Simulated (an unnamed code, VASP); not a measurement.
# One calculation of HgS, two programs

```
Hg S
1.0
     4.14500    0.00000    0.00000
    -2.07250    3.58968    0.00000
     0.00000    0.00000    9.49600
Hg S
3 3
Cartesian
  2.9836 0.0000 6.3307
  -1.4918 2.5838 3.1653
  0.5807 1.0058 0.0000
  2.0265 0.0000 1.5827
  -1.0132 1.7550 7.9133
  1.0593 1.8347 4.7480
```

Alike in both runs: task relaxation of cell and atoms; functional PBE; dispersion D3(BJ); k mesh 9 × 9 × 4; occupations gaussian, width 0.02 eV; no spin polarisation.

|  | VASP | unnamed code |
| --- | --- | --- |
| version | VASP 6.6.1 | unnamed code |
| potentials or method | VASP PAW PBE potentials, release 64 (Hg, S), cutoff 500 eV | scalar-relativistic, plane waves, PAW |
| valence electrons in the cell | 54 | 78 |

|  | VASP | unnamed code | unnamed code less VASP |
| --- | --- | --- | --- |
| gap on the k mesh at the Fermi level, each at its own relaxed structure (eV) | 1.22 | 1.26 | +0.044 |
| relaxed volume (Å³/atom) | 23.77 | 23.77 | -0.005 |
| relaxed length of the cell vector where the two differ most in proportion (Å) | 9.518 | 9.505 | -0.0129 |

VASP's potentials hold 54 valence electrons a cell and the unnamed code's 78, so a difference there can come from the potentials and not from the codes.

Neither program's run includes spin-orbit coupling.

Time and hardware:

- unnamed code: 62 s of wall time on 4 threads of an Intel Xeon Platinum 8259CL (Skylake/Cascade Lake), started by `dft run input.yaml --threads 4 --pin off --max-ram 10240MiB --backend cpu --events-out ev --progress --plain --runs-dir out`.

Each run was timed once on a shared host, so it is rough. The unnamed code's time covers its whole relaxation, of 7 steps. The unnamed code was a development build.
